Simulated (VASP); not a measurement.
**Mg5O: single point with PBE**

Mg5O:

```
Mg O
1.0
     4.82266    0.00000    0.00000
    -2.41133    4.17655    0.00000
     0.00000    0.00000    9.45290
Mg O
5 1
Direct
  0.33333 0.66667 0.38691
  0.66667 0.33333 0.61309
  0.00000 0.00000 0.80924
  0.00000 0.00000 0.19076
  0.00000 0.00000 0.50000
  0.00000 0.00000 0.00000
```

The cell was generated, and may not be a known phase.

```yaml
Program: VASP 6.6.1
Task: single point
Functional: PBE
Potentials_or_basis: VASP PAW PBE potentials, release 64 (Mg, O)
Cutoff: 600 eV
k_mesh: 5 × 5 × 3
Occupations: gaussian, width 0.2 eV
Spin: no spin polarisation
Dipole_correction: no
Further_INCAR_settings: ALGO = Normal; EDIFF = 1e-06; NBANDS = 17
```

| Item | Value |
| --- | --- |
| Pressure | 0.0 GPa |
| Largest force | 0.015 eV/Å |
| Band gap on the k mesh | zero (bands 8 and 9 overlap by 2.19 eV) |

Forces in eV/Å, atoms in the order of the input:
```
Mg   0.000  0.000  0.013
Mg   0.000  0.000 -0.013
Mg   0.000  0.000 -0.015
Mg   0.000  0.000  0.015
Mg   0.000  0.000  0.000
O    0.000  0.000  0.000
```

Stress tensor (GPa, compression positive):
```
-0.01  0.00  0.00
 0.00 -0.01  0.00
 0.00  0.00  0.09
```

Levels at points of the mesh, in eV from the Fermi level:
```tsv
k point	band 5	band 6	band 7	band 8	band 9	band 10	band 11	band 12
(0.00, 0.00, 0.00)	-1.34	-1.34	-0.73	1.85	1.85	2.48	2.48	3.07
```

Wall time 2 min on 1 thread of Intel(R) Xeon(R) Processor (Emerald Rapids) (shared host), peak memory 0.35 GiB.
